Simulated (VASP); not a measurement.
Input of a VASP 6.6.1 run:

Contents of INCAR:

```
PREC = Accurate
ENCUT = 520
EDIFF = 1E-6
ISMEAR = 0
SIGMA = 0.05
LREAL = F
LASPH = T
NELM = 80
ALGO = Normal
ISIF = 2
LWAVE = F
LCHARG = T
GGA = PS
LELF = T
LVHAR = T
NBANDS = 35
```

File KPOINTS:

```
regular mesh
0
Gamma
  12 12 2
```

Contents of POSCAR:

```
WS2
1.0
    3.1461313781      0.0000000000      0.0000000000
   -1.5730656891      2.7246296971      0.0000000000
    0.0000000000      0.0000000000     12.6917314098
W S
2 4
Direct
    0.3333333333      0.6666666667      0.2500000000
    0.6666666667      0.3333333333      0.7500000000
    0.2951912517      0.6666666667      0.6264891170
    0.6285245850      0.3333333333      0.1264891170
    0.3714754150      0.6666666667      0.8735108830
    0.7048087483      0.3333333333      0.3735108830
```

Potentials or basis: VASP PAW PBE potentials, release 64 (W_sv, S).

Command:

```bash
$ cat potpaw_PBE.64/W_sv/POTCAR potpaw_PBE.64/S/POTCAR > POTCAR
$ mpirun -np 1 vasp_std > vasp.out
```

(1) Estimate the pressure.

(2) What does it give for the largest force?

Answers

(1) 1.1 GPa.

(2) 1.258 eV/Å.

Caveat: the cell differs from its parent crystal (atoms displaced along a vibrational mode); the PAW data sets were made with another functional, which shifts forces and pressure a little; this functional lacks dispersion, which binds layers or chains, so the pressure and a relaxed spacing across them are unreliable.

Time and hardware: the PBEsol single point behind this (6 atoms in its input) took 4.3 min (wall time) on one MPI rank of Intel Xeon 8481C. The host was shared with other jobs, which can slow a run.
